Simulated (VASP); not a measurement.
Here is a VASP 6.6.1 calculation.

The input POSCAR:

```
Eu
1.0
   -2.2004638489      2.2004638489      2.2004638489
    2.2004638489     -2.2004638489      2.2004638489
    2.2004638489      2.2004638489     -2.2004638489
Eu
1
Direct
    0.0000000000      0.0000000000      0.0000000000
```

Contents of INCAR.step1:

```
PREC = Accurate
ENCUT = 520
ISMEAR = 0
SIGMA = 0.05
LREAL = F
LASPH = T
NELM = 150
ISPIN = 2
MAGMOM = 8
LMAXMIX = 6
NBANDS = 18
GGA = PE
ALGO = Normal
EDIFF = 1E-4
LWAVE = T
LCHARG = F
```

File INCAR.step2:

```
PREC = Accurate
ENCUT = 520
EDIFF = 1E-7
ISMEAR = 0
SIGMA = 0.05
LREAL = F
LASPH = T
NELM = 150
ALGO = Normal
ISIF = 2
LWAVE = F
LCHARG = F
ISPIN = 2
MAGMOM = 8
LORBIT = 11
LMAXMIX = 6
METAGGA = R2SCAN
LMIXTAU = T
NBANDS = 18
ISTART = 1
```

Contents of KPOINTS:

```
Automatic mesh
0
Gamma
  14 14 14
```

Potentials or basis: VASP PAW PBE potentials, release 64 (Eu).

Run with:

```sh
$ cat potpaw_PBE.64/Eu/POTCAR > POTCAR
$ cp INCAR.step1 INCAR
$ mpirun -np 1 vasp_std > vasp.out
$ cp INCAR.step2 INCAR
$ mpirun -np 1 vasp_std > vasp.out
```

**Question.** Estimate the net moment.

**Answer.** 7.78 μB per cell.

**Question.** Estimate the pressure.

**Answer.** 0.2 GPa.

**Question.** Estimate the site moments.

**Answer.** Eu +6.71 μB.

Caveat: the PAW data sets were made with another functional, which shifts forces and pressure a little. The state reached can hang on the start; a lower one may exist.

Timing: the r2SCAN single point behind this took 6.9 min on one MPI rank of Intel Xeon 6975P-C (Granite Rapids). The host was shared with other jobs, which can slow a run.
